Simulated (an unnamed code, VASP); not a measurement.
## MgF2: VASP beside the unnamed code

```xyz
3
Lattice="2.8778 0.0000 0.0000 0.0000 2.8778 0.0000 0.0000 0.0000 4.5357" Properties=species:S:1:pos:R:3 pbc="T T T"
Mg    0.0000    0.0000    0.0000
F     1.4389    1.4389    0.0000
F     1.4389    1.4389    2.2678
```

Alike in both runs: functional PBE; k mesh 5 × 5 × 3; occupations gaussian, width 0.15 eV; no spin polarisation.

The unnamed code relaxed the structure, and its values are those at the end. VASP's run is a single point on that final structure, the one shown.

```csv
,VASP,unnamed code
version,VASP 6.6.1,unnamed code
potentials or method,"VASP PAW PBE potentials, release 64 (Mg, F), cutoff 600 eV","scalar-relativistic, plane waves, PAW"
valence electrons in the cell,16,24
```

|  | VASP | unnamed code | unnamed code less VASP |
| --- | --- | --- | --- |
| gap on the k mesh at the Fermi level (eV) | 1.14 | 1.19 | +0.046 |
| least direct gap on the mesh (eV) | 1.29 | 1.33 | +0.046 |
| pressure (GPa) | -1.3 | -0.6 | +0.73 |

The functional is the same, so the differences come from potentials, cutoffs and numerics. VASP's potentials hold 16 valence electrons a cell and the unnamed code's 24, so a difference there can come from the potentials and not from the codes.

The k mesh is coarse, so the values compare programs but aren't converged.

Time and hardware:

|  | VASP | unnamed code |
| --- | --- | --- |
| wall time | not given | 14 s |
| run on | 1 core | 1 thread |
| processor | Intel Xeon Platinum 8375C (Ice Lake) | Intel Xeon at 2.5 GHz (Skylake/Cascade Lake) |
| launch command | `mpirun -np 1 vasp_std > vasp.out` | `dft run input.yaml --threads 1 --pin off --max-ram 2560MiB --backend cpu --events-out ev --progress --plain --runs-dir out` |

Each run was timed once on a host shared with other jobs, which can slow it. The unnamed code's time covers its whole relaxation, of 6 steps. The unnamed code was a development build.
